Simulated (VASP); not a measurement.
Wanted: the native input for a VASP 6.6.1 run.

```
Task                   : single point
Functional             : PBE
Potentials or basis    : VASP PAW PBE potentials, release 64 (Ti_sv, Si)
Cutoff                 : 500 eV
k mesh                 : 4 × 4 × 4
Occupations            : gaussian, width 0.1 eV
Spin                   : collinear spin
Starting moments       : [1.0, 1.0, 0.0, 0.0, 0.0] μB
Dipole correction      : no
Further INCAR settings : ALGO = Normal; EDIFF = 1e-06; NBANDS = 30
```

The structure of Ti2Si3 lies in POSCAR:

```
Ti2Si3
1.0
    4.5386408436      0.0000000000      0.0000000000
    0.0000000000      4.5386408436      0.0000000000
    0.0000000000      0.0000000000      6.7425750698
Ti Si
2 3
Direct
    0.0000000000      0.0000000000      0.1446251882
    0.0000000000      0.0000000000      0.8553748118
    0.5000000000      0.0000000000      0.5000000000
    0.0000000000      0.5000000000      0.5000000000
    0.0000000000      0.0000000000      0.5000000000
```

The cell was generated, and may not be a known phase.

These files were run (other wordings do the same):

INCAR

```
SYSTEM = Ti2Si3
PREC = Accurate
ENCUT = 500
EDIFF = 1E-6
ISMEAR = 0
SIGMA = 0.1
LREAL = .False.
LASPH = .True.
NELM = 200
ALGO = Normal
ISIF = 2
LWAVE = .False.
LCHARG = .True.
ISPIN = 2
MAGMOM = 1 1 0 0 0
LORBIT = 11
LMAXMIX = 4
GGA = PE
LELF = .True.
LVHAR = .True.
NBANDS = 30
GGA_COMPAT = .False.
```

KPOINTS

```
regular mesh
0
Gamma
  4 4 4
  0 0 0
```

Potentials or basis: VASP PAW PBE potentials, release 64 (Ti_sv, Si).

Run with:

```bash
$ cat potpaw_PBE.64/Ti_sv/POTCAR potpaw_PBE.64/Si/POTCAR > POTCAR
$ mpirun -np 1 vasp_std > vasp.out
```

Results of the run:

The pressure is 1.2 GPa. The largest force is 0.968 eV/Å. The band gap on the k mesh is zero (filled and empty bands overlap) and the net moment is 0.00 μB per cell. The valence electrons inside the program's atomic spheres are Ti 10.53; Si 1.61, 1.77 (each value once).

Caveat: atoms lie so close that the PAW spheres overlap strongly, which falsifies energies and pressures.

Wall time 2 min on 1 thread of Intel(R) Xeon(R) Processor (Emerald Rapids) (shared host), peak memory 0.33 GiB.
